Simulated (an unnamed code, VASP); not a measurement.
One calculation of Ru, two programs

```xyz
4
Lattice="2.7597 0.1026 -0.0043 -1.2910 2.3008 -0.0071 -0.0135 -0.0338 8.4666" Properties=species:S:1:pos:R:3 pbc="T T T"
Ru   -0.0938    1.5566    1.0602
Ru    0.0508    1.4474    5.2310
Ru    1.5333    0.7988    3.3164
Ru    1.4203    0.9365    7.3029
```

Change from the starting cell: all atoms moved at random, sigma 0.15 Å a component, cell strained at random, sigma 0.03.

Alike in both runs: task single point; functional PBEsol; k mesh 12 × 12 × 4; occupations gaussian, width 0.15 eV; no spin polarisation.

|  | VASP | unnamed code |
| --- | --- | --- |
| version | VASP 6.6.1 | unnamed code |
| potentials or method | VASP PAW PBE potentials, release 64 (Ru_pv) | scalar-relativistic, plane waves, PAW |
| plane-wave cutoff (eV) | 520 | 420 |
| valence electrons in the cell | 56 | 64 |

```tsv
	VASP	unnamed code	unnamed code less VASP
gap on the k mesh at the Fermi level (eV)	none	none	-
pressure (GPa)	-3.0	-3.0	-0.03
traceless stress, the component that is largest in VASP (GPa)	-11.98	-12.00	-0.023
rms of the force components (eV/Å)	1.266	1.252	-0.0138
```

VASP's potentials were made for PBE, not for PBEsol. Atom by atom the forces differ by 0.016 eV/Å (rms over components). A gap of «none» marks a metal or a gap that the smearing closes. VASP's potentials hold 56 valence electrons a cell and the unnamed code's 64, so a difference there can come from the potentials and not from the codes.

Run times:

|  | VASP | unnamed code |
| --- | --- | --- |
| wall time | not given | 29 s |
| run on | 1 core | 2 threads |
| processor | Intel Xeon 6975P-C (Granite Rapids) | Arm Neoverse V2 |
| launch command | `mpirun -np 1 vasp_std > vasp.out` | `dft run input.yaml --threads 2 --pin off --max-ram 5120MiB --backend cpu --events-out ev --progress --plain --runs-dir out` |

Each time is that of a single run on a shared host, so it is rough. A run may also have computed things that aren't shown. The unnamed code was a development build. These times show the scale of the cost.
